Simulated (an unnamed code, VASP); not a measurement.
## Nb3MoS8 in VASP and in the unnamed code

```
Nb Mo S
1.0
     3.30848    0.00002    0.01018
    -1.65420    2.86520   -0.00145
     0.08995    0.03585   29.54213
Nb Mo S
3 1 8
Direct
  0.64784 0.29658 0.74920
  0.70389 0.35368 0.25003
  0.29008 0.65090 0.99977
  0.35820 0.69885 0.50099
  0.97765 0.96184 0.80250
  0.03365 0.01903 0.30339
  0.98487 0.96478 0.69583
  0.04096 0.02174 0.19673
  0.95291 0.98277 0.05313
  0.02142 0.03091 0.55256
  0.96022 0.98543 0.94644
  0.02831 0.03347 0.44943
```

Change from the starting cell: cell x1, atoms moved at random (sigma 0.15 Å) and cell strained at random (1.5 %), then relaxed without symmetry.

Alike in both runs: functional PBE; k mesh 6 × 6 × 1; occupations gaussian, width 0.2 eV; no spin polarisation.

The unnamed code relaxed the structure, and its values are those at the end. VASP's run is a single point on that final structure, the one shown.

```csv
,VASP,unnamed code
version,VASP 6.6.1,unnamed code
potentials or method,"VASP PAW PBE potentials, release 64 (Nb_sv, Mo_sv, S), cutoff 500 eV","scalar-relativistic, plane waves, PAW"
valence electrons in the cell,101,101
```

|  | VASP | unnamed code | unnamed code less VASP |
| --- | --- | --- | --- |
| gap on the k mesh at the Fermi level (eV) | none | none | - |
| pressure (GPa) | -0.3 | 0.0 | +0.25 |
| rms of the force components (eV/Å) | 0.013 | 0.003 | -0.0102 |

A gap of «none» marks a metal or a gap that the smearing closes. With one functional, cell and mesh, what is left measures potentials, basis and numerics.

The k mesh is coarse, so the values compare programs but aren't converged.

Run times:

|  | VASP | unnamed code |
| --- | --- | --- |
| wall time | not given | 118 s |
| run on | 1 core | 4 threads |
| processor | Intel Xeon Platinum 8488C (Sapphire Rapids) | Arm Neoverse V1 |
| launch command | `mpirun -np 1 vasp_std > vasp.out` | `dft run input.yaml --threads 4 --pin off --max-ram 8192MiB --backend cpu --events-out ev --progress --plain --runs-dir out` |

Each run was timed once on a host shared with other jobs, which can slow it. The unnamed code's time covers its whole relaxation, of 11 steps. The unnamed code was a development build.
